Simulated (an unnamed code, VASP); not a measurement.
**Ta2N: VASP beside the unnamed code**

POSCAR

```
Ta2N
1.0
    3.0733181330      0.0000000000      0.0000000000
   -1.5366590665      2.6615715771      0.0000000000
    0.0000000000      0.0000000000      4.8952848135
Ta N
2 1
Direct
    0.6666666667      0.3333333333      0.7429776906
    0.3333333333      0.6666666667      0.2570223094
    0.0000000000      0.0000000000      0.0000000000
```

Contents of INCAR.step1:

```
SYSTEM = Ta2N
ALGO = Normal
EDIFF = 1E-5
ENCUT = 660
GGA = PE
GGA_COMPAT = .False.
ISMEAR = 0
LASPH = .True.
LCHARG = .False.
LREAL = .False.
LWAVE = .True.
NBANDS = 20
NELM = 120
PREC = Accurate
SIGMA = 0.1
```

File INCAR.step2:

```
SYSTEM = Ta2N
ALGO = Normal
EDIFF = 1E-6
ENCUT = 660
GGA_COMPAT = .False.
ISIF = 2
ISMEAR = 0
ISTART = 1
LASPH = .True.
LCHARG = .False.
LMIXTAU = .True.
LREAL = .False.
LWAVE = .False.
METAGGA = R2SCAN
NBANDS = 20
NELM = 120
PREC = Accurate
SIGMA = 0.1
```

The input KPOINTS:

```
k-points
0
Gamma
  18 18 10
  0 0 0
```

Input for the unnamed code:

```yaml
crystal:
  lattice:
    - [3.073318133, 0.0, 0.0]
    - [-1.5366590665, 2.6615715771, 0.0]
    - [0.0, 0.0, 4.8952848135]
  atoms:
    - { symbol: Ta, position: [0.6666666667, 0.3333333333, 0.7429776906] }
    - { symbol: Ta, position: [0.3333333333, 0.6666666667, 0.2570223094] }
    - { symbol: "N", position: [0.0, 0.0, 0.0] }
basis:
  ecutwfc: 500
kpoints:
  mp_grid: { grid: [18, 18, 10] }
hamiltonian:
  xc: r2scan
scf:
  occupations: { method: gaussian, width: 0.1 }
  n_extra_bands: 8
output:
  forces: true
  eigenvalues: true
  stress: true
```

Alike in both runs: task single point; functional r2SCAN; k mesh 18 × 18 × 10; occupations gaussian, width 0.1 eV; no spin polarisation.

|  | VASP | unnamed code |
| --- | --- | --- |
| version | VASP 6.6.1 | unnamed code |
| potentials or method | VASP PAW PBE potentials, release 64 (Ta_pv, N) | scalar-relativistic, plane waves, PAW |
| plane-wave cutoff (eV) | 660 | 500 |
| valence electrons in the cell | 27 | 31 |

|  | VASP | unnamed code | unnamed code less VASP |
| --- | --- | --- | --- |
| gap on the k mesh at the Fermi level (eV) | none | none | - |
| pressure (GPa) | 1.1 | 0.0 | -1.11 |
| traceless stress, the component that is largest in VASP (GPa) | -0.12 | 0.00 | +0.123 |
| rms of the force components (eV/Å) | 0.035 | 0.000 | -0.0347 |

VASP's potentials were made for PBE, not for r2SCAN. Atom by atom the forces differ by 0.035 eV/Å (rms over components). A gap of «none» marks a metal or a gap that the smearing closes. VASP's potentials hold 27 valence electrons a cell and the unnamed code's 31, so a difference there can come from the potentials and not from the codes.

Neither program's run includes spin-orbit coupling.

How long it took:

- unnamed code: 14 s of wall time on 1 thread of an Intel Xeon 6975P-C (Granite Rapids), started by `dft run input.yaml --threads 1 --pin off --max-ram 2560MiB --backend cpu --events-out ev --progress --plain --runs-dir out`.

Each time is that of a single run on a host shared with other jobs, which can slow it. A time includes anything else that the run computed. The unnamed code was a development build.
